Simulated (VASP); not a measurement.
Here is a VASP 6.6.1 calculation.

The input POSCAR:

```
InP
1.0
   -0.0306926876      2.9526328236      2.9526328236
    2.9526328236     -0.0306926876      2.9526328236
    2.9526328236      2.9526328236     -0.0306926876
In P
1 1
Direct
   -0.0008353263     -0.0008353263     -0.0008353263
    0.2508353263      0.2508353263      0.2508353263
```

Contents of INCAR.step1:

```
SYSTEM = InP
PREC     = Accurate       ! precision mode
ENCUT    = 500            ! plane-wave cutoff, eV
EDIFF    = 1E-8           ! SCF threshold, eV
ISMEAR   = 0              ! smearing method
SIGMA    = 0.01           ! smearing width, eV
LREAL    = .FALSE.        ! projectors in reciprocal space
LASPH    = .TRUE.         ! aspherical terms in the spheres
NELM     = 80             ! most SCF steps
ALGO     = Normal         ! electronic algorithm
LWAVE    = .TRUE.         ! write WAVECAR
LCHARG   = .FALSE.        ! write CHGCAR
GGA      = PE             ! functional
```

Contents of INCAR.step2:

```
SYSTEM = InP
PREC     = Accurate       ! precision mode
ENCUT    = 500            ! plane-wave cutoff, eV
EDIFF    = 1E-8           ! SCF threshold, eV
ISMEAR   = 0              ! smearing method
SIGMA    = 0.01           ! smearing width, eV
LREAL    = .FALSE.        ! projectors in reciprocal space
LASPH    = .TRUE.         ! aspherical terms in the spheres
NELM     = 1              ! most SCF steps
ALGO     = Exact          ! electronic algorithm
LWAVE    = .TRUE.         ! write WAVECAR
LCHARG   = .FALSE.        ! write CHGCAR
GGA      = PE             ! functional
NBANDS   = 227            ! bands
LOPTICS  = .TRUE.         ! frequency-dependent dielectric function
ISTART   = 1
```

Contents of INCAR.step3:

```
SYSTEM = InP
PREC     = Accurate       ! precision mode
ENCUT    = 500            ! plane-wave cutoff, eV
EDIFF    = 1E-8           ! SCF threshold, eV
ISMEAR   = 0              ! smearing method
SIGMA    = 0.01           ! smearing width, eV
LREAL    = .FALSE.        ! projectors in reciprocal space
LASPH    = .TRUE.         ! aspherical terms in the spheres
ALGO     = EVGW0          ! electronic algorithm
LWAVE    = .FALSE.        ! write WAVECAR
LCHARG   = .FALSE.        ! write CHGCAR
GGA      = PE             ! functional
NELMGW   = 1            
NBANDS   = 227            ! bands
ENCUTGW  = 150.0          ! cutoff of the response function
NOMEGA   = 96             ! frequency points
PRECFOCK = Fast         
ISTART   = 1            
NBANDSGW = 17           
OMEGAMAX = 20
```

KPOINTS

```
Automatic mesh
0
G
  4 4 4
  0 0 0
```

Potentials or basis: VASP PAW PBE potentials, release 64 (In_d_GW, P_GW).

Command:

```console
$ cat potpaw_PBE.64/In_d_GW/POTCAR potpaw_PBE.64/P_GW/POTCAR > POTCAR
$ cp INCAR.step1 INCAR
$ mpirun -np 1 vasp_std > vasp.out
$ cp INCAR.step2 INCAR
$ mpirun -np 1 vasp_std > vasp.out
$ cp INCAR.step3 INCAR
$ mpirun -np 1 vasp_std > vasp.out
```

(1) Estimate the quasiparticle gap.

(2) Estimate the least direct quasiparticle gap.

(3) What does it give for the least direct gap of the starting levels on the mesh?

Answers

(1) 0.92 eV.

(2) 0.92 eV.

(3) 0.42 eV.

Caveat: the k points lie up to 0.46 Å⁻¹ apart; bands, screening cutoff and mesh are small and nothing is extrapolated, so the quasiparticle values aren't converged; spin-orbit coupling is left out, which moves the levels of the heavy elements.

Timing: the VASP run behind this (2 atoms in its input) needed 13 min (wall time) on one MPI rank of Intel Xeon Platinum 8488C (Sapphire Rapids). The host was shared with other jobs, which can slow a run.
